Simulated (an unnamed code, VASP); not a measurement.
This is a calculation of InP for VASP 6.6.1.

The input INCAR:

```
SYSTEM = InP
PREC = Accurate ; ENCUT = 520
EDIFF = 1E-6 ; ISMEAR = -1
SIGMA = 0.05 ; LREAL = .FALSE.
LASPH = .TRUE. ; NELM = 80
ALGO = Normal ; ISIF = 2
LWAVE = .FALSE. ; LCHARG = .TRUE.
GGA = PS ; LELF = .TRUE.
LVHAR = .TRUE. ; NBANDS = 16
```

Contents of KPOINTS:

```
Automatic mesh
0
G
  8 8 8
  0 0 0
```

The input POSCAR:

```
InP
1.0
    0.0000000000      2.8052702047      2.8052702047
    2.8052702047      0.0000000000      2.8052702047
    2.8052702047      2.8052702047      0.0000000000
In P
1 1
Direct
    0.0000000000      0.0000000000      0.0000000000
    0.5000000000      0.5000000000      0.5000000000
```

Potentials or basis: VASP PAW PBE potentials, release 64 (In_d, P).

The run is started by

```console
$ cat potpaw_PBE.64/In_d/POTCAR potpaw_PBE.64/P/POTCAR > POTCAR
$ mpirun -np 1 vasp_std > vasp.out
```

Question: Translate it to the unnamed code. Potentials there: unnamed-code PAW.

Answer: As run (the cutoff follows the program's own potentials):

input.yaml

```yaml
crystal:
  lattice:
    - [0.0, 2.8052702047, 2.8052702047]
    - [2.8052702047, 0.0, 2.8052702047]
    - [2.8052702047, 2.8052702047, 0.0]
  atoms:
    - { symbol: In, position: [0.0, 0.0, 0.0] }
    - { symbol: P, position: [0.5, 0.5, 0.5] }
hamiltonian:
  xc: pbesol
  pseudopotentials: { kind: paw }
kpoints:
  mp_grid: { grid: [8, 8, 8] }
scf:
  occupations: { method: fermi_dirac, width: 0.05 }
output:
  forces: true
  stress: true
  eigenvalues: true
```

Potentials or basis: unnamed-code PAW.

Command:

```console
$ dft run input.yaml --threads 2 --pin off --max-ram 5632MiB --backend cpu --events-out ev --progress --plain --runs-dir out
```

Both were run:

|  | VASP | unnamed code | unnamed code less VASP |
| --- | --- | --- | --- |
| gap on the k mesh at the Fermi level (eV) | none | none | - |
| pressure (GPa) | -5.7 | -5.8 | -0.03 |

VASP's potentials were made for PBE, not for PBEsol. A gap of «none» marks a metal or a gap that the smearing closes. With one functional, cell and mesh, what is left measures potentials, basis and numerics.

Time and hardware:

|  | VASP | unnamed code |
| --- | --- | --- |
| wall time | not given | 1.4 s |
| run on | 1 core | 2 threads |
| processor | AMD EPYC 9R45 (Zen 5) | Arm Neoverse N1 |
| launch command | `mpirun -np 1 vasp_std > vasp.out` | `dft run input.yaml --threads 2 --pin off --max-ram 5632MiB --backend cpu --events-out ev --progress --plain --runs-dir out` |

Each time is that of a single run on a host shared with other jobs, which can slow it. A time includes anything else that the run computed. The unnamed code was a development build.
